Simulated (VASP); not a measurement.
A run of VASP 6.6.1 is set up as follows.

The input INCAR:

```
SYSTEM = TaC
PREC     = Accurate       ! precision mode
ENCUT    = 600            ! plane-wave cutoff, eV
EDIFF    = 1E-6           ! SCF threshold, eV
ISMEAR   = -1             ! smearing method
SIGMA    = 0.05           ! smearing width, eV
LREAL    = .FALSE.        ! projectors in reciprocal space
LASPH    = .TRUE.         ! aspherical terms in the spheres
NELM     = 120            ! most SCF steps
ALGO     = Normal         ! electronic algorithm
ISIF     = 2              ! what is computed and relaxed
LWAVE    = .FALSE.        ! write WAVECAR
LCHARG   = .FALSE.        ! write CHGCAR
GGA      = RE             ! functional
NBANDS   = 14             ! bands
GGA_COMPAT= .FALSE.
```

KPOINTS

```
regular mesh
0
G
  10 10 10
  0 0 0
```

Contents of POSCAR:

```
TaC
1.0
    0.0000000000      2.2377222834      2.2377222834
    2.2377222834      0.0000000000      2.2377222834
    2.2377222834      2.2377222834      0.0000000000
Ta C
1 1
Direct
    0.0000000000      0.0000000000      0.0000000000
    0.5000000000      0.5000000000      0.5000000000
```

Potentials or basis: VASP PAW PBE potentials, release 64 (Ta_pv, C).

Command:

```console
$ cat potpaw_PBE.64/Ta_pv/POTCAR potpaw_PBE.64/C/POTCAR > POTCAR
$ mpirun -np 1 vasp_std > vasp.out
```

(1) Predict the pressure.

(2) Estimate the band gap on the k mesh.

Results:

(1) 3.5 GPa.

(2) zero (an odd number of electrons rules out a gap without spin polarisation).

Caveat: the cell stands under pressure; the PAW data sets were made with another functional, which shifts forces and pressure a little; spin-orbit coupling is left out, which moves the levels of the heavy elements.

The revPBE single point behind this (2 atoms in its input) took 12 s on one MPI rank of Intel Xeon Platinum 8488C (Sapphire Rapids). The host was shared, so the time is rough.
